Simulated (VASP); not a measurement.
# Ti3H in VASP: a series of runs

Ti3H is run at these levels: PBE; tasks: single point.

Everything below comes from runs of VASP 6.6.1. Logs are shortened: lines on timing, memory, paths and dates and some standing lists are left out, and cuts for length are marked.

**1. The cell of the first run**

The cell holds a slab with vacuum, 8 atoms: a = 4.604 Å, b = 4.604 Å, c = 22.497 Å, α = 90.00°, β = 90.00°, γ = 120.00°.

**2. Single point, PBE**

The input, INCAR:

```
SYSTEM = Ti3H
PREC = Accurate ; ENCUT = 520
EDIFF = 1E-6 ; ISMEAR = 0
SIGMA = 0.1 ; LREAL = .FALSE.
LASPH = .TRUE. ; NELM = 100
ALGO = Normal ; ISIF = 2
LWAVE = .FALSE. ; LCHARG = .TRUE.
LDIPOL = .TRUE. ; IDIPOL = 3
DIPOL = 0.5 0.5 0.311 ; GGA = PE
LELF = .TRUE. ; LVHAR = .TRUE.
LVACPOTAV = .TRUE. ; NBANDS = 47
```

The input, KPOINTS:

```
Automatic mesh
0
G
  6 6 1
  0 0 0
```

The input, POSCAR:

```
Ti3H
1.0
    4.6037402166      0.0000000000      0.0000000000
   -2.3018701083      3.9869559800      0.0000000000
    0.0000000000      0.0000000000     22.4968207969
Ti H
6 2
Direct
    0.6666666667      0.3333333333      0.1778029010
    0.3333333333      0.6666666667      0.2195747826
    0.0000000000      0.0000000000      0.2613466643
    0.6666666667      0.3333333333      0.2980472831
    0.3333333333      0.6666666667      0.3304570154
    0.0000000000      0.0000000000      0.3776898467
    0.2757079166      0.7242920834      0.4119169051
    0.3909587501      0.6090412499      0.4119169051
```

Potentials or basis: VASP PAW PBE potentials, release 64 (Ti_sv, H).

The run is started by

```sh
cat potpaw_PBE.64/Ti_sv/POTCAR potpaw_PBE.64/H/POTCAR > POTCAR
mpirun -np 1 vasp_std > vasp.out
```

OUTCAR:

```text
SYSTEM = Ti3H
   PREC = Accurate
   ENCUT = 520
   EDIFF = 1E-6
   ISMEAR = 0
   LREAL = .FALSE.
   LASPH = .TRUE.
   NELM = 100
   ISIF = 2
   GGA = PE

 ion  position               nearest neighbor table
   1  0.667  0.333  0.178-   4 2.71   2 2.82   2 2.82   2 2.82
   2  0.333  0.667  0.220-   5 2.49   1 2.82   1 2.82   3 2.82   1 2.82   3 2.82   3 2.82
   3  0.000  0.000  0.261-   6 2.62   4 2.78   4 2.78   4 2.78   2 2.82   2 2.82   2 2.82
   4  0.667  0.333  0.298-   1 2.71   5 2.76   5 2.76   5 2.76   3 2.78   3 2.78   3 2.78
   5  0.333  0.667  0.330-   7 1.89   8 1.89   2 2.49   4 2.76   4 2.76   4 2.76   6 2.86   6 2.86
                             6 2.86
   6  0.000  0.000  0.378-   3 2.62   5 2.86   5 2.86   5 2.86
   7  0.276  0.724  0.412-   5 1.89
   8  0.391  0.609  0.412-   5 1.89

  LATTYP: Found a hexagonal cell.
 ALAT       =     4.6037402166
 C/A-ratio  =     4.8866399359

  Lattice vectors:

 A1 = (   4.6037402166,   0.0000000000,   0.0000000000)
 A2 = (  -2.3018701083,   3.9869559800,   0.0000000000)
 A3 = (   0.0000000000,   0.0000000000,  22.4968207969)

Analysis of symmetry for initial positions (statically):
=====================================================================
 Subroutine PRICEL returns:
 Original cell was already a primitive cell.

 Routine SETGRP: Setting up the symmetry group for a
 hexagonal supercell.

 Subroutine GETGRP returns: Found  2 space group operations
 (whereof  2 operations were pure point group operations)
 out of a pool of 24 trial point group operations.

The static configuration has the point symmetry C_1h.

Analysis of symmetry for dynamics (positions and initial velocities):
=====================================================================
 Subroutine PRICEL returns:
 Original cell was already a primitive cell.

 Routine SETGRP: Setting up the symmetry group for a
 hexagonal supercell.

 Subroutine GETGRP returns: Found  2 space group operations
 (whereof  2 operations were pure point group operations)
 out of a pool of 24 trial point group operations.

The dynamic configuration has the point symmetry C_1h.

 Subroutine INISYM returns: Found  2 space group operations
 (whereof  2 operations are pure point group operations),
 and found     1 'primitive' translations

----------------------------------------------------------------------------------------

                                     Primitive cell

  volume of cell :     412.9271

  direct lattice vectors                    reciprocal lattice vectors
     4.603740217  0.000000000  0.000000000     0.217214689  0.125408959  0.000000000
    -2.301870108  3.986955980  0.000000000     0.000000000  0.250817918  0.000000000
     0.000000000  0.000000000 22.496820797     0.000000000  0.000000000  0.044450725

  length of vectors
     4.603740217  4.603740217 22.496820797     0.250817918  0.250817918  0.044450725

  position of ions in fractional coordinates (direct lattice)
     0.666666667  0.333333333  0.177802901
     0.333333333  0.666666667  0.219574783
     0.000000000  0.000000000  0.261346664
     0.666666667  0.333333333  0.298047283
     0.333333333  0.666666667  0.330457015
     0.000000000  0.000000000  0.377689847
     0.275707917  0.724292083  0.411916905
     0.390958750  0.609041250  0.411916905

  ion indices of the primitive-cell ions
   primitive index   ion index
                 1           1
                 2           2
                 3           3
                 4           4
                 5           5
                 6           6
                 7           7
                 8           8

----------------------------------------------------------------------------------------

 KPOINTS: Automatic mesh

Automatic generation of k-mesh.
 Grid dimensions read from file:
 generate k-points for:    6    6    1

 Generating k-lattice:

  Cartesian coordinates                     Fractional coordinates (reciprocal lattice)
     0.036202448  0.020901493  0.000000000     0.166666667  0.000000000  0.000000000
     0.000000000  0.041802986  0.000000000     0.000000000  0.166666667  0.000000000
     0.000000000  0.000000000  0.044450725     0.000000000  0.000000000  1.000000000

  Length of vectors
     0.041802986  0.041802986  0.044450725

  Shift w.r.t. Gamma in fractional coordinates (k-lattice)
     0.000000000  0.000000000  0.000000000

 Subroutine IBZKPT returns following result:
 ===========================================

 Found     13 irreducible k-points:

 Following reciprocal coordinates:
            Coordinates               Weight
  0.000000  0.000000  0.000000      1.000000
  0.166667  0.000000  0.000000      4.000000
 -0.166667  0.166667  0.000000      2.000000
  0.333333  0.000000  0.000000      4.000000
 -0.333333  0.333333  0.000000      2.000000
  0.500000  0.000000  0.000000      2.000000
  0.500000  0.500000  0.000000      1.000000
  0.166667  0.166667  0.000000      2.000000
 -0.166667  0.333333  0.000000      4.000000
  0.333333  0.166667  0.000000      4.000000
 -0.166667  0.500000  0.000000      4.000000
  0.500000  0.333333  0.000000      4.000000
  0.333333  0.333333  0.000000      2.000000
   k-points           NKPTS =     13   k-points in BZ     NKDIM =     13   number of bands    NBANDS=     47
   number of dos      NEDOS =    301   number of ions     NIONS =      8
   total plane-waves  NPLWV = 217728
   dimension x,y,z NGX =    36 NGY =   36 NGZ =  168
   dimension x,y,z NGXF=    72 NGYF=   72 NGZF=  336
   ions per type =               6   2
   NGX,Y,Z   is equivalent  to a cutoff of  13.00, 13.00, 12.41 a.u.
   NGXF,Y,Z  is equivalent  to a cutoff of  26.00, 26.00, 24.83 a.u.
 SYSTEM =  Ti3H
   PREC   = accura    normal or accurate (medium, high low for compatibility)
   ISTART =      0    job   : 0-new  1-cont  2-samecut
   ICHARG =      2    charge: 1-file 2-atom 10-const
   ISPIN  =      1    spin polarized calculation?
   LNONCOLLINEAR =      F non collinear calculations
   LSORBIT =      F    spin-orbit coupling
   LASPH  =      T    aspherical Exc in radial PAW
   ENCUT  =  520.0 eV  38.22 Ry    6.18 a.u.   8.56  8.56 41.83*2*pi/ulx,y,z
   NELM   =    100;   NELMIN=  2; NELMDL= -5     # of ELM steps
   EDIFF  = 0.1E-05   stopping-criterion for ELM
   LREAL  =      F    real-space projection
   EDIFFG = 0.1E-04   stopping-criterion for IOM
   NSW    =      0    number of steps for IOM
   IBRION =     -1    ionic relax: 0-MD 1-quasi-New 2-CG
   NFREE  =      0    steps in history (QN), initial steepest desc. (CG)
   ISIF   =      2    stress and relaxation
   ISYM   =      2    0-nonsym 1-usesym 2-fastsym
   POTIM  = 0.5000    time-step for ionic-motion
   TEBEG  =    0.0;   TEEND  =   0.0 temperature during run
   PSTRESS=    0.0 pullay stress
   NELECT =      74.0000    total number of electrons
   NUPDOWN=      -1.0000    fix difference up-down
   EMIN   =  10.00;   EMAX   =-10.00  energy-range for DOS
   EFERMI =   0.00;   METHOD = LEGACY
   ISMEAR =     0;   SIGMA  =   0.10  broadening in eV -4-tet -1-fermi 0-gaus
   EFERMI_NEDOS =   21; number of points for ismear=-14 and -15
   IALGO  =     38    algorithm
   IMIX   =      4    mixing-type and parameters
     AMIX     =   0.40;   BMIX     =  1.00
     AMIX_MAG =   1.60;   BMIX_MAG =  1.00
  volume/ion in A,a.u.               =      51.62       348.32
  Fermi-wavevector in a.u.,A,eV,Ry     =   0.922984  1.744187 11.590801  0.851900
  Thomas-Fermi vector in A             =   2.048571
   LORBIT       =      0    0 simple, 1 ext, 2 COOP (PROOUT), +10 PAW based schemes
   GGA     = PE    functional components
   LHFCALC =     F    Hartree Fock is set to
   AEXX    =    0.0000 exact exchange contribution
   IVDW    =     0    specifies the selected vdW correction
   LEPSILON=     F    determine dielectric tensor
   LRPA    =     F    only Hartree local field effects (RPA)
 non-spin polarized calculation
 Gauss-broadening in eV      SIGMA  =   0.10
  energy-cutoff  :      520.00
  volume of cell :      412.93
 maximum number of plane-waves:     11163
 NGX is ok and might be reduce to    36

 dipolmoment           0.000000      0.000000      0.240997 electrons x Angstroem

 number of electron      73.9999982 magnetization

 dipolmoment           0.000000      0.000000     -0.058697 electrons x Angstroem

 Free energy of the ion-electron system (eV)
  ---------------------------------------------------
  ext. energy  EPLUGINS =         0.00000000
  ---------------------------------------------------
  free energy    TOTEN  =       -48.82073970 eV

  energy without entropy =      -48.74069819  energy(sigma->0) =      -48.78071895

 E-fermi :  -0.0950     XC(G=0):  -3.9639

 val. band max:       -0.1042763920   @ k =  -0.1667   0.5000   0.0000
 cond. band min:      -0.0921365974   @ k =   0.0000   0.0000   0.0000
 fundamental gap:      0.0121397946
 Fermi energy:        -0.0950426003

 k-point     1 :       0.0000    0.0000    0.0000
  band No.  band energies     occupation
      1     -57.1752      2.00000
      2     -57.1563      2.00000
      3     -56.6193      2.00000
      4     -56.5036      2.00000
      5     -56.4417      2.00000
      6     -56.2709      2.00000
[... 39 lines left out ...]
     46       1.5988      0.00000
     47       1.6282      0.00000

 k-point     2 :       0.1667    0.0000    0.0000
  band No.  band energies     occupation
      1     -57.1746      2.00000
      2     -57.1559      2.00000
      3     -56.6113      2.00000
      4     -56.5051      2.00000
      5     -56.4473      2.00000
      6     -56.2731      2.00000
[... 39 lines left out ...]
     46       1.5539      0.00000
     47       1.6454      0.00000

 k-point     3 :      -0.1667    0.1667    0.0000
  band No.  band energies     occupation
      1     -57.1746      2.00000
      2     -57.1559      2.00000
      3     -56.6113      2.00000
      4     -56.5051      2.00000
      5     -56.4473      2.00000
      6     -56.2731      2.00000
[... 39 lines left out ...]
     46       1.5317      0.00000
     47       1.6451      0.00000

 k-point     4 :       0.3333    0.0000    0.0000
  band No.  band energies     occupation
      1     -57.1733      2.00000
      2     -57.1550      2.00000
      3     -56.5928      2.00000
      4     -56.5087      2.00000
      5     -56.4602      2.00000
      6     -56.2777      2.00000
[... 389 lines left out ...]
     46       1.4147      0.00000
     47       1.6045      0.00000

 k-point    12 :       0.5000    0.3333    0.0000
  band No.  band energies     occupation
      1     -57.1727      2.00000
      2     -57.1546      2.00000
      3     -56.5821      2.00000
      4     -56.5092      2.00000
      5     -56.4694      2.00000
      6     -56.2800      2.00000
[... 39 lines left out ...]
     46       1.4038      0.00000
     47       1.6710      0.00000

 k-point    13 :       0.3333    0.3333    0.0000
  band No.  band energies     occupation
      1     -57.1723      2.00000
      2     -57.1544      2.00000
      3     -56.5767      2.00000
      4     -56.5072      2.00000
      5     -56.4763      2.00000
      6     -56.2812      2.00000
[... 39 lines left out ...]
     46       1.3012      0.00000
     47       1.4947      0.00000

------------------------ aborting loop because EDIFF is reached ----------------------------------------

  FORCE on cell =-STRESS in cart. coord.  units (eV):
  Direction    XX          YY          ZZ          XY          YZ          ZX
  --------------------------------------------------------------------------------------
  -------------------------------------------------------------------------------------
  Total       -2.6629596     -3.4449614     -0.0837724     -0.6772334     -0.2437313      0.4221548
  in kB      -10.3324132    -13.3666181     -0.3250411     -2.6276985     -0.9456894      1.6379812
  external PRESSURE =      -8.0080241 kB  Pullay stress =       0.0000000 kB

 VOLUME and BASIS-vectors are now :
 -----------------------------------------------------------------------------
  energy-cutoff  :      520.00
  volume of cell :      412.93
      direct lattice vectors                 reciprocal lattice vectors
     4.603740217  0.000000000  0.000000000     0.217214689  0.125408959  0.000000000
    -2.301870108  3.986955980  0.000000000     0.000000000  0.250817918  0.000000000
     0.000000000  0.000000000 22.496820797     0.000000000  0.000000000  0.044450725

 POSITION                                       TOTAL-FORCE (eV/Angst)
 -----------------------------------------------------------------------------------
      2.30187      1.32899      4.00000        -0.034600      0.019976      0.024461
     -0.00000      2.65797      4.93973        -0.007126      0.004114      0.111254
      0.00000      0.00000      5.87947        -0.043377      0.025044     -0.468791
      2.30187      1.32899      6.70512         0.020131     -0.011622     -0.198672
     -0.00000      2.65797      7.43423        -0.143621      0.082919      0.927936
      0.00000      0.00000      8.49682         0.194084     -0.112054     -0.244929
     -0.39794      2.88772      9.26682        -0.704114      0.406520     -0.092587
      0.39794      2.42822      9.26682         0.718623     -0.414897     -0.058673
 -----------------------------------------------------------------------------------
    total drift:                               -0.000004      0.000002      0.000268

  FREE ENERGIE OF THE ION-ELECTRON SYSTEM (eV)
  ---------------------------------------------------
  free  energy   TOTEN  =       -48.8207397001 eV

  energy  without entropy=      -48.7406981907  energy(sigma->0) =      -48.78071895

 vacuum level on the upper side and lower side of the slab         2.717         3.296
```

It took 8.3 min on 1 thread of Intel Xeon 6975P-C (Granite Rapids), shared host; peak memory 0.55 GiB.

Results:

* Free energy: -48.8207 eV
* Largest force: 0.943 eV/Å
* Band gap on the k mesh: zero (bands 37 and 38 overlap by 0.11 eV)

Forces on the atoms (eV/Å):
```
Ti  -0.035  0.020  0.024
Ti  -0.007  0.004  0.111
Ti  -0.043  0.025 -0.469
Ti   0.020 -0.012 -0.199
Ti  -0.144  0.083  0.928
Ti   0.194 -0.112 -0.245
H   -0.704  0.407 -0.093
H    0.719 -0.415 -0.059
```

Levels at points of the mesh, in eV from the Fermi level:
```
           k point  band 34  band 35  band 36  band 37  band 38  band 39  band 40  band 41
(0.00, 0.00, 0.00)    -0.50    -0.49    -0.43    -0.30    -0.05    -0.03     0.00     0.49
(0.50, 0.00, 0.00)    -0.41    -0.38    -0.26    -0.08    -0.01     0.21     0.44     0.53
(0.50, 0.50, 0.00)    -0.41    -0.40    -0.26    -0.08     0.02     0.37     0.43     0.52
```

[end of part 1 of 2]

The gap in the log of VASP goes by the Fermi energy; the results here count the filled bands.